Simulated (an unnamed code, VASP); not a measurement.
**Two plane-wave programs on CoSi2**

```xyz
3
Lattice="0.0000 2.7260 2.7260 2.6563 0.0697 2.6563 2.6563 2.6563 0.0697" Properties=species:S:1:pos:R:3 pbc="T T T"
Co    0.0000    0.0000    0.0000
Si    1.3281    1.3630    1.3630
Si    3.9844    4.0890    4.0890
```

Change from the starting cell: strain +0.0525 x Voigt [0, 0, 0, 1, 0, 0], atoms carried along.

Alike in both runs: task single point; functional PBEsol; k mesh 16 × 16 × 16; occupations gaussian, width 0.15 eV; no spin polarisation.

```csv
,VASP,unnamed code
version,VASP 6.6.1,unnamed code
potentials or method,"VASP PAW PBE potentials, release 64 (Co, Si)","scalar-relativistic, plane waves, PAW"
plane-wave cutoff (eV),520,420
valence electrons in the cell,17,25
```

```csv
,VASP,unnamed code,unnamed code less VASP
gap on the k mesh at the Fermi level (eV),none,none,-
pressure (GPa),0.6,0.5,-0.04
"traceless stress, the component that is largest in VASP (GPa)",-8.28,-8.27,+0.014
rms of the force components (eV/Å),0.239,0.237,-0.0019
```

VASP's potentials were made for PBE, not for PBEsol. Atom by atom the forces differ by 0.002 eV/Å (rms over components). A gap of «none» marks a metal or a gap that the smearing closes. With one functional, cell and mesh, what is left measures potentials, basis and numerics. VASP's potentials hold 17 valence electrons a cell and the unnamed code's 25, so a difference there can come from the potentials and not from the codes.

Run times:

|  | VASP | unnamed code |
| --- | --- | --- |
| wall time | not given | 11 s |
| run on | 1 core | 1 thread |
| processor | Intel Xeon 6975P-C (Granite Rapids) | Intel Xeon 6975P-C (Granite Rapids) |
| launch command | `mpirun -np 1 vasp_std > vasp.out` | `dft run input.yaml --threads 1 --pin off --max-ram 2560MiB --backend cpu --events-out ev --progress --plain --runs-dir out` |

Each time is that of a single run on a host shared with other jobs, which can slow it. A run may also have computed things that aren't shown. The unnamed code was a development build.
